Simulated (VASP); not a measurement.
Set up this calculation in VASP 6.6.1, as the native input.

```yaml
Task: single point
Functional: PBE
Potentials_or_basis: VASP PAW PBE potentials, release 64 (W_sv, Se)
Cutoff: 500 eV
k_mesh: 9 × 9 × 1
Occupations: gaussian, width 0.05 eV
Spin: no spin polarisation
Dipole_correction: no
Further_INCAR_settings: ALGO = Normal; EDIFF = 1e-06; NBANDS = 64
```

The structure of WSe2 lies in POSCAR:

```
WSe2
1.0
    3.3204748274      0.0000000000      0.0000000000
   -1.6602374137      2.8756155532      0.0000000000
    0.0000000000      0.0000000000     38.6329385217
W Se
4 8
Direct
    0.6666666667      0.3333333333      0.9016861834
    0.6666666667      0.3333333333      0.2952336249
    0.3333333333      0.6666666667      0.7047663751
    0.3333333333      0.6666666667      0.0983138166
    0.3333333333      0.6666666667      0.9451315259
    0.3333333333      0.6666666667      0.3386744699
    0.6666666667      0.3333333333      0.7482128026
    0.6666666667      0.3333333333      0.1417590464
    0.3333333333      0.6666666667      0.8582409536
    0.3333333333      0.6666666667      0.2517871974
    0.6666666667      0.3333333333      0.6613255301
    0.6666666667      0.3333333333      0.0548684741
```

The input as run:

INCAR

```
SYSTEM = WSe2
PREC = Accurate ; ENCUT = 500
EDIFF = 1E-6 ; ISMEAR = 0
SIGMA = 0.05 ; LREAL = .FALSE.
LASPH = .TRUE. ; NELM = 120
ALGO = Normal ; ISIF = 2
LWAVE = .FALSE. ; LCHARG = .FALSE.
GGA = PE ; NBANDS = 64
GGA_COMPAT = .FALSE.
```

KPOINTS

```
Automatic mesh
0
G
  9 9 1
  0 0 0
```

Potentials or basis: VASP PAW PBE potentials, release 64 (W_sv, Se).

Run with:

```sh
$ cat potpaw_PBE.64/W_sv/POTCAR potpaw_PBE.64/Se/POTCAR > POTCAR
$ mpirun -np 1 vasp_std > vasp.out
```

Results of the run:

The largest force is 0.043 eV/Å and the band gap on the k mesh is 1.53 eV.

Caveat: there is no dipole correction, which matters where the two faces differ; spin-orbit coupling is left out, which moves the levels of the heavy elements.

Run time: 10 min on 1 thread of Oxide Virtual Turin-like Processor (shared host), peak memory 0.5 GiB.
